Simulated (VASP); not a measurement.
A run of VASP 6.6.1 is set up as follows.

File INCAR:

```
PREC = Accurate ; ENCUT = 520
EDIFF = 1E-6 ; ISMEAR = 1
SIGMA = 0.1 ; LREAL = F
LASPH = T ; NELM = 60
ALGO = Normal ; ISIF = 2
LWAVE = F ; LCHARG = F
LDIPOL = T ; IDIPOL = 3
DIPOL = 0.5 0.5 0.500 ; GGA = PS
NBANDS = 44
```

KPOINTS

```
regular mesh
0
Gamma
  22 22 1
```

Contents of POSCAR:

```
Pt
1.0
    2.7701466030      0.0000000000      0.0000000000
    1.3850733010      2.3990173300      0.0000000000
    0.0000000000      0.0000000000     29.5708913780
Pt
7
Direct
    0.0000000000      0.0000000000      0.2705363155
    0.3333333333      0.3333333333      0.3470242103
    0.6666666667      0.6666666667      0.4235121052
    0.0000000000      0.0000000000      0.5000000000
    0.3333333333      0.3333333333      0.5764878948
    0.6666666667      0.6666666667      0.6529757897
    0.0000000000      0.0000000000      0.7294636845
```

Potentials or basis: VASP PAW PBE potentials, release 64 (Pt).

Run with:

```sh
$ cat potpaw_PBE.64/Pt/POTCAR > POTCAR
$ mpirun -np 1 vasp_std > vasp.out
```

Predict the band gap on the k mesh.

zero (bands 35 and 36 overlap by 1.63 eV).

What does it give for the largest force?

0.192 eV/Å.

Forces on the atoms (eV/Å):
```
Pt   0.000  0.000 -0.078
Pt   0.000  0.000  0.192
Pt   0.000  0.000 -0.021
Pt   0.000  0.000  0.000
Pt   0.000  0.000  0.021
Pt   0.000  0.000 -0.192
Pt   0.000  0.000  0.078
```

Caveat: the PAW data sets were made with another functional, which shifts forces and pressure a little; spin-orbit coupling is left out, which moves the levels of the heavy elements.

Cost: the PBEsol single point behind this (7 atoms in its input) took 10 min (wall time) on one MPI rank of Intel Xeon 6975P-C (Granite Rapids). The host was shared with other jobs, which can slow a run.
